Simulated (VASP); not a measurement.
# ZnCdSe2 (P1) in VASP: further runs

Aim: see how the results for ZnCdSe2 move with the level of theory and the settings. Levels: PBEsol+D4, PBEsol+D3(BJ). Tasks: single point.

All numbers are computed with VASP 6.6.1; they aren't measurements. Logs are shortened: lines on timing, memory, paths and dates and some standing lists are left out, and cuts for length are marked.

## 1. The cell of the first run

The typed cell holds 8 atoms: a = 6.532 Å, b = 3.977 Å, c = 7.381 Å, α = 90.00°, β = 90.00°, γ = 90.00°.

## 2. Single point, PBEsol+D4

The input, INCAR:

```
SYSTEM = ZnCdSe2
ALGO = Normal
EDIFF = 1E-6
ENCUT = 400
GGA = PS
GGA_COMPAT = .False.
ISIF = 2
ISMEAR = -1
IVDW = 13
LASPH = .True.
LCHARG = .True.
LELF = .True.
LREAL = .False.
LVHAR = .True.
LWAVE = .False.
NBANDS = 46
NELM = 120
PREC = Accurate
SIGMA = 0.05
```

The input, KPOINTS:

```
k-points
0
Gamma
  3 4 2
  0 0 0
```

The input, POSCAR:

```
ZnCdSe2
1.0
    0.0000000000      0.0000000000      6.5320160000
    3.9766080000      0.0000000000      0.0000000000
    0.0000000000      7.3811720000      0.0000000000
Zn Cd Se
2 2 4
Direct
    0.9825200000      0.9858100000      0.3143400000
    0.5004540000      0.5010240000      0.1516210000
    0.9975210000      0.5049770000      0.7852640000
    0.5036180000      0.9891790000      0.6240980000
    0.3703450000      0.9755700000      0.2960210000
    0.3733940000      0.5160610000      0.7988860000
    0.8549430000      0.4956670000      0.1571790000
    0.8729430000      0.9918600000      0.6211910000
```

Potentials or basis: VASP PAW PBE potentials, release 64 (Zn, Cd, Se).

Started as:

```
cat potpaw_PBE.64/Zn/POTCAR potpaw_PBE.64/Cd/POTCAR potpaw_PBE.64/Se/POTCAR > POTCAR
mpirun -np 1 vasp_std > vasp.out
```

OUTCAR:

```text
SYSTEM = ZnCdSe2
   EDIFF = 1E-6
   ENCUT = 400
   GGA = PS
   ISIF = 2
   ISMEAR = -1
   IVDW = 13
   LASPH = .True.
   LREAL = .False.
   NELM = 120
   PREC = Accurate

 ion  position               nearest neighbor table
   1  0.983  0.986  0.314-   8 2.38   7 2.42   7 2.48   5 2.54
   2  0.500  0.501  0.152-   7 2.32   5 2.33   5 2.49   6 2.73
   3  0.998  0.505  0.785-   8 2.42   6 2.46   8 2.51   7 2.90
   4  0.504  0.989  0.624-   8 2.41   6 2.43   5 2.57   6 2.60
   5  0.370  0.976  0.296-   2 2.33   2 2.49   1 2.54   4 2.57
   6  0.373  0.516  0.799-   4 2.43   3 2.46   4 2.60   2 2.73
   7  0.855  0.496  0.157-   2 2.32   1 2.42   1 2.48   3 2.90
   8  0.873  0.992  0.621-   1 2.38   4 2.41   3 2.42   3 2.51

  LATTYP: Found a simple orthorhombic cell.
 ALAT       =     3.9766080000
 B/A-ratio  =     1.6426099832
 C/A-ratio  =     1.8561477521

  Lattice vectors:

 A1 = (  -3.9766080000,   0.0000000000,   0.0000000000)
 A2 = (   0.0000000000,   0.0000000000,   6.5320160000)
 A3 = (   0.0000000000,   7.3811720000,   0.0000000000)

Analysis of symmetry for initial positions (statically):
=====================================================================
 Subroutine PRICEL returns:
 Original cell was already a primitive cell.

 Routine SETGRP: Setting up the symmetry group for a
 simple orthorhombic supercell.

 Subroutine GETGRP returns: Found  1 space group operations
 (whereof  1 operations were pure point group operations)
 out of a pool of  8 trial point group operations.

The static configuration has the point symmetry C_1 .

Analysis of symmetry for dynamics (positions and initial velocities):
=====================================================================
 Subroutine PRICEL returns:
 Original cell was already a primitive cell.

 Routine SETGRP: Setting up the symmetry group for a
 simple orthorhombic supercell.

 Subroutine GETGRP returns: Found  1 space group operations
 (whereof  1 operations were pure point group operations)
 out of a pool of  8 trial point group operations.

The dynamic configuration has the point symmetry C_1 .

 Subroutine INISYM returns: Found  1 space group operations
 (whereof  1 operations are pure point group operations),
 and found     1 'primitive' translations

----------------------------------------------------------------------------------------

                                     Primitive cell

  volume of cell :     191.7279

  direct lattice vectors                    reciprocal lattice vectors
     0.000000000  0.000000000  6.532016000     0.000000000  0.000000000  0.153092093
     3.976608000  0.000000000  0.000000000     0.251470600  0.000000000  0.000000000
     0.000000000  7.381172000  0.000000000     0.000000000  0.135479840  0.000000000

  length of vectors
     6.532016000  3.976608000  7.381172000     0.153092093  0.251470600  0.135479840

  position of ions in fractional coordinates (direct lattice)
     0.982520000  0.985810000  0.314340000
     0.500454000  0.501024000  0.151621000
     0.997521000  0.504977000  0.785264000
     0.503618000  0.989179000  0.624098000
     0.370345000  0.975570000  0.296021000
     0.373394000  0.516061000  0.798886000
     0.854943000  0.495667000  0.157179000
     0.872943000  0.991860000  0.621191000

  ion indices of the primitive-cell ions
   primitive index   ion index
                 1           1
                 2           2
                 3           3
                 4           4
                 5           5
                 6           6
                 7           7
                 8           8

----------------------------------------------------------------------------------------

 KPOINTS: k-points

Automatic generation of k-mesh.
 Grid dimensions read from file:
 generate k-points for:    3    4    2

 Generating k-lattice:

  Cartesian coordinates                     Fractional coordinates (reciprocal lattice)
     0.000000000  0.000000000  0.051030698     0.333333333  0.000000000  0.000000000
     0.062867650  0.000000000  0.000000000     0.000000000  0.250000000  0.000000000
     0.000000000  0.067739920  0.000000000     0.000000000  0.000000000  0.500000000

  Length of vectors
     0.051030698  0.062867650  0.067739920

  Shift w.r.t. Gamma in fractional coordinates (k-lattice)
     0.000000000  0.000000000  0.000000000

 Subroutine IBZKPT returns following result:
 ===========================================

 Found     14 irreducible k-points:

 Following reciprocal coordinates:
            Coordinates               Weight
  0.000000  0.000000  0.000000      1.000000
  0.333333  0.000000  0.000000      2.000000
  0.000000  0.250000  0.000000      2.000000
  0.333333  0.250000  0.000000      2.000000
 -0.333333  0.250000  0.000000      2.000000
  0.000000  0.500000  0.000000      1.000000
  0.333333  0.500000  0.000000      2.000000
  0.000000  0.000000  0.500000      1.000000
  0.333333  0.000000  0.500000      2.000000
  0.000000  0.250000  0.500000      2.000000
  0.333333  0.250000  0.500000      2.000000
 -0.333333  0.250000  0.500000      2.000000
  0.000000  0.500000  0.500000      1.000000
  0.333333  0.500000  0.500000      2.000000
   k-points           NKPTS =     14   k-points in BZ     NKDIM =     14   number of bands    NBANDS=     46
   number of dos      NEDOS =    301   number of ions     NIONS =      8
   total plane-waves  NPLWV =  64512
   dimension x,y,z NGX =    48 NGY =   28 NGZ =   48
   dimension x,y,z NGXF=    96 NGYF=   56 NGZF=   96
   ions per type =               2   2   4
   NGX,Y,Z   is equivalent  to a cutoff of  12.22, 11.71, 10.81 a.u.
   NGXF,Y,Z  is equivalent  to a cutoff of  24.43, 23.41, 21.62 a.u.
 SYSTEM =  ZnCdSe2
   PREC   = accura    normal or accurate (medium, high low for compatibility)
   ISTART =      0    job   : 0-new  1-cont  2-samecut
   ICHARG =      2    charge: 1-file 2-atom 10-const
   ISPIN  =      1    spin polarized calculation?
   LNONCOLLINEAR =      F non collinear calculations
   LSORBIT =      F    spin-orbit coupling
   LASPH  =      T    aspherical Exc in radial PAW
   ENCUT  =  400.0 eV  29.40 Ry    5.42 a.u.  10.65  6.48 12.04*2*pi/ulx,y,z
   NELM   =    120;   NELMIN=  2; NELMDL= -5     # of ELM steps
   EDIFF  = 0.1E-05   stopping-criterion for ELM
   LREAL  =      F    real-space projection
   EDIFFG = 0.1E-04   stopping-criterion for IOM
   NSW    =      0    number of steps for IOM
   IBRION =     -1    ionic relax: 0-MD 1-quasi-New 2-CG
   NFREE  =      0    steps in history (QN), initial steepest desc. (CG)
   ISIF   =      2    stress and relaxation
   ISYM   =      2    0-nonsym 1-usesym 2-fastsym
   POTIM  = 0.5000    time-step for ionic-motion
   TEBEG  =    0.0;   TEEND  =   0.0 temperature during run
   PSTRESS=    0.0 pullay stress
   NELECT =      72.0000    total number of electrons
   NUPDOWN=      -1.0000    fix difference up-down
   EMIN   =  10.00;   EMAX   =-10.00  energy-range for DOS
   EFERMI =   0.00;   METHOD = LEGACY
   ISMEAR =    -1;   SIGMA  =   0.05  broadening in eV -4-tet -1-fermi 0-gaus
   EFERMI_NEDOS =   21; number of points for ismear=-14 and -15
   IALGO  =     38    algorithm
   IMIX   =      4    mixing-type and parameters
     AMIX     =   0.40;   BMIX     =  1.00
     AMIX_MAG =   1.60;   BMIX_MAG =  1.00
  volume/ion in A,a.u.               =      23.97       161.73
  Fermi-wavevector in a.u.,A,eV,Ry     =   1.181111  2.231975 18.980428  1.395022
  Thomas-Fermi vector in A             =   2.317390
   LORBIT       =      0    0 simple, 1 ext, 2 COOP (PROOUT), +10 PAW based schemes
   GGA     = PS    functional components
   LHFCALC =     F    Hartree Fock is set to
   AEXX    =    0.0000 exact exchange contribution
   IVDW    =    13    specifies the selected vdW correction
   LEPSILON=     F    determine dielectric tensor
   LRPA    =     F    only Hartree local field effects (RPA)
 non-spin polarized calculation
  energy-cutoff  :      400.00
  volume of cell :      191.73
 maximum number of plane-waves:      3505
 NGX is ok and might be reduce to    42
   NGX = 21   NGY = 13   NGZ = 25

 number of electron      72.0000009 magnetization

 Free energy of the ion-electron system (eV)
  ---------------------------------------------------
  ext. energy  EPLUGINS =         0.00000000
  ---------------------------------------------------
  free energy    TOTEN  =       -24.70951557 eV

  energy without entropy =      -24.70949465  energy(sigma->0) =      -24.70950511

 E-fermi :   2.2206     XC(G=0):  -9.5481

 val. band max:        1.8056783757   @ k =   0.0000   0.0000   0.0000
 cond. band min:       2.6318990703   @ k =   0.0000   0.0000   0.0000
 fundamental gap:      0.8262206947
 Fermi energy:         2.2205686746

 k-point     1 :       0.0000    0.0000    0.0000
  band No.  band energies     occupation
      1     -11.9074      2.00000
      2     -11.2962      2.00000
      3     -10.9785      2.00000
      4     -10.7049      2.00000
      5      -6.8501      2.00000
      6      -6.8065      2.00000
[... 38 lines left out ...]
     45       8.1955      0.00000
     46       8.3903      0.00000

 k-point     2 :       0.3333    0.0000    0.0000
  band No.  band energies     occupation
      1     -11.8190      2.00000
      2     -11.2738      2.00000
      3     -10.9764      2.00000
      4     -10.8250      2.00000
      5      -6.8230      2.00000
      6      -6.7804      2.00000
[... 38 lines left out ...]
     45       7.8031      0.00000
     46       7.8266      0.00000

 k-point     3 :       0.0000    0.2500    0.0000
  band No.  band energies     occupation
      1     -11.7398      2.00000
      2     -11.1345      2.00000
      3     -10.8882      2.00000
      4     -10.6603      2.00000
      5      -6.7708      2.00000
      6      -6.7138      2.00000
[... 38 lines left out ...]
     45       8.2792      0.00000
     46       8.6882      0.00000

 k-point     4 :       0.3333    0.2500    0.0000
  band No.  band energies     occupation
      1     -11.6813      2.00000
      2     -11.1068      2.00000
      3     -10.8703      2.00000
      4     -10.7500      2.00000
      5      -6.7535      2.00000
      6      -6.6704      2.00000
[... 430 lines left out ...]
     45       8.1006      0.00000
     46       8.2486      0.00000

 k-point    13 :       0.0000    0.5000    0.5000
  band No.  band energies     occupation
      1     -11.5630      2.00000
      2     -10.9029      2.00000
      3     -10.7973      2.00000
      4     -10.6647      2.00000
      5      -6.6512      2.00000
      6      -6.6030      2.00000
[... 38 lines left out ...]
     45       8.4180      0.00000
     46       8.6620      0.00000

 k-point    14 :       0.3333    0.5000    0.5000
  band No.  band energies     occupation
      1     -11.5404      2.00000
      2     -10.8690      2.00000
      3     -10.8003      2.00000
      4     -10.6787      2.00000
      5      -6.6890      2.00000
      6      -6.6223      2.00000
[... 38 lines left out ...]
     45       8.4756      0.00000
     46       8.6355      0.00000

------------------------ aborting loop because EDIFF is reached ----------------------------------------

  DFT-D4 for vdW energy calculation

  Edisp (eV):   -1.58024

  FORCE on cell =-STRESS in cart. coord.  units (eV):
  Direction    XX          YY          ZZ          XY          YZ          ZX
  --------------------------------------------------------------------------------------
  -------------------------------------------------------------------------------------
  Total       7.30328    -0.65038     9.00338    -0.83862     0.27889    -0.04570
  in kB      61.02999    -5.43488    75.23685    -7.00791     2.33058    -0.38192
  external pressure =       43.61 kB  Pullay stress =        0.00 kB

 VOLUME and BASIS-vectors are now :
 -----------------------------------------------------------------------------
  energy-cutoff  :      400.00
  volume of cell :      191.73
      direct lattice vectors                 reciprocal lattice vectors
     0.000000000  0.000000000  6.532016000     0.000000000  0.000000000  0.153092093
     3.976608000  0.000000000  0.000000000     0.251470600  0.000000000  0.000000000
     0.000000000  7.381172000  0.000000000     0.000000000  0.135479840  0.000000000

 POSITION                                       TOTAL-FORCE (eV/Angst)
 -----------------------------------------------------------------------------------
      3.92018      2.32020      6.41784         0.168477     -0.549697      0.433494
      1.99238      1.11914      3.26897        -0.622742     -0.630622     -0.633913
      2.00810      5.79617      6.51582        -0.568097      1.470604     -0.274722
      3.93358      4.60657      3.28964         0.858180     -0.378355     -1.065410
      3.87946      2.18498      2.41910         0.795724     -0.348987     -0.987083
      2.05217      5.89671      2.43902        -1.002089      1.713679      0.741374
      1.97107      1.16017      5.58450        -0.268081     -0.580436      1.032385
      3.94424      4.58512      5.70208         0.638627     -0.696187      0.753876
 -----------------------------------------------------------------------------------
    total drift:                               -0.002958     -0.001313     -0.000648

  FREE ENERGIE OF THE ION-ELECTRON SYSTEM (eV)
  ---------------------------------------------------
  free  energy   TOTEN  =       -26.2897540899 eV

  energy  without entropy=      -26.2897331711  energy(sigma->0) =      -26.28974363
```

Run time: 1.8 min. Hardware: 1 thread of Intel Xeon (Emerald Rapids), shared host; peak memory 0.28 GiB.

Results:

| Item | Value |
| --- | --- |
| Free energy | -26.2898 eV |
| Pressure | 4.4 GPa |
| Largest force | 2.119 eV/Å |
| Band gap on the k mesh | 0.83 eV |
| Dispersion energy per atom | -0.198 eV |

Forces in eV/Å, atoms in the order of the input:
```
Zn   0.168 -0.550  0.433
Zn  -0.623 -0.631 -0.634
Cd  -0.568  1.471 -0.275
Cd   0.858 -0.378 -1.065
Se   0.796 -0.349 -0.987
Se  -1.002  1.714  0.741
Se  -0.268 -0.580  1.032
Se   0.639 -0.696  0.754
```

Stress tensor (GPa, compression positive):
```
 6.10 -0.70 -0.04
-0.70 -0.54  0.23
-0.04  0.23  7.52
```

Caveat: the k points lie up to 0.43 Å⁻¹ apart; the PAW data sets were made with another functional, which shifts forces and pressure a little.

[end of part 1 of 2]
